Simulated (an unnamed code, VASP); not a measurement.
Two plane-wave programs on Lu

File INCAR:

```
SYSTEM = Lu
AGGAC    = 1.0          
AGGAX    = 1.0          
ALDAC    = 0.0          
ALDAX    = 1.0          
ALGO     = Normal         ! electronic algorithm
EDIFF    = 1E-7           ! SCF threshold, eV
ENCUT    = 520            ! plane-wave cutoff, eV
GGA      = B5             ! functional
ISIF     = 2              ! what is computed and relaxed
ISMEAR   = -1             ! smearing method
LASPH    = .TRUE.         ! aspherical terms in the spheres
LCHARG   = .FALSE.        ! write CHGCAR
LREAL    = .FALSE.        ! projectors in reciprocal space
LWAVE    = .FALSE.        ! write WAVECAR
NBANDS   = 44             ! bands
NELM     = 100            ! most SCF steps
PREC     = Accurate       ! precision mode
SIGMA    = 0.1            ! smearing width, eV
```

The input KPOINTS:

```
k-points
0
G
  8 8 10
  0 0 0
```

The input POSCAR:

```
Lu
1.0
    5.6135108811      0.0000000000      0.0000000000
   -2.8067554405      4.8614430275      0.0000000000
    0.0000000000      0.0000000000      3.5295132200
Lu
3
Direct
    1.0000000000      1.0000000000      0.0000000000
    0.3333333333      0.6666666667      0.5000000000
    0.6666666667      0.3333333333      0.5000000000
```

Input for the unnamed code:

```yaml
crystal:
  lattice:
    - [5.6135108811, 0.0, 0.0]
    - [-2.8067554405, 4.8614430275, 0.0]
    - [0.0, 0.0, 3.52951322]
  atoms:
    - { symbol: Lu, position: [1.0, 1.0, 0.0] }
    - { symbol: Lu, position: [0.3333333333, 0.6666666667, 0.5] }
    - { symbol: Lu, position: [0.6666666667, 0.3333333333, 0.5] }
hamiltonian:
  xc: blyp
  pseudopotentials:
    kind: paw
    paw:
      Lu: "pseudopotentials/Lu.paw"
basis:
  ecutwfc: 420
  fft_grid_basis: typed
kpoints:
  mp_grid: { grid: [8, 8, 10], shift: [0, 0, 0] }
magnetization:
  spin_polarized: false
scf:
  occupations: { method: fermi_dirac, width: 0.1 }
  lower_state_search: "off"
output:
  stress: true
```

Alike in both runs: task single point; functional BLYP; k mesh 8 × 8 × 10; occupations fermi-dirac, width 0.1 eV; no spin polarisation.

|  | VASP | unnamed code |
| --- | --- | --- |
| version | VASP 6.6.1 | unnamed code |
| potentials or method | VASP PAW PBE potentials, release 64 (Lu) | plane waves (420 eV) with PAW, scalar-relativistic |
| plane-wave cutoff (eV) | 520 | 420 |
| valence electrons in the cell | 75 | 75 |

The unnamed code gave:

```
pressure (GPa)                                                : -2.8
traceless stress, the component that is largest in VASP (GPa) : 0.11
```

Problem. What did VASP give for the same quantities?

Solution. Pressure (GPa): -2.7; traceless stress, the component that is largest in VASP (GPa): 0.10.

VASP's potentials were made for PBE, not for BLYP. With one functional, cell and mesh, what is left measures potentials, basis and numerics.

Neither program's run includes spin-orbit coupling.

Cost of the runs:

|  | unnamed code | VASP |
| --- | --- | --- |
| wall time | 11 s | not given |
| run on | 2 threads | 1 core |
| processor | Arm Neoverse V1 | Intel Xeon 6975P-C (Granite Rapids) |
| launch command | not recorded | `mpirun -np 1 vasp_std > vasp.out` |

Each time is that of a single run on a shared host, so it is rough. A run may also have computed things that aren't shown. The unnamed code was a development build.
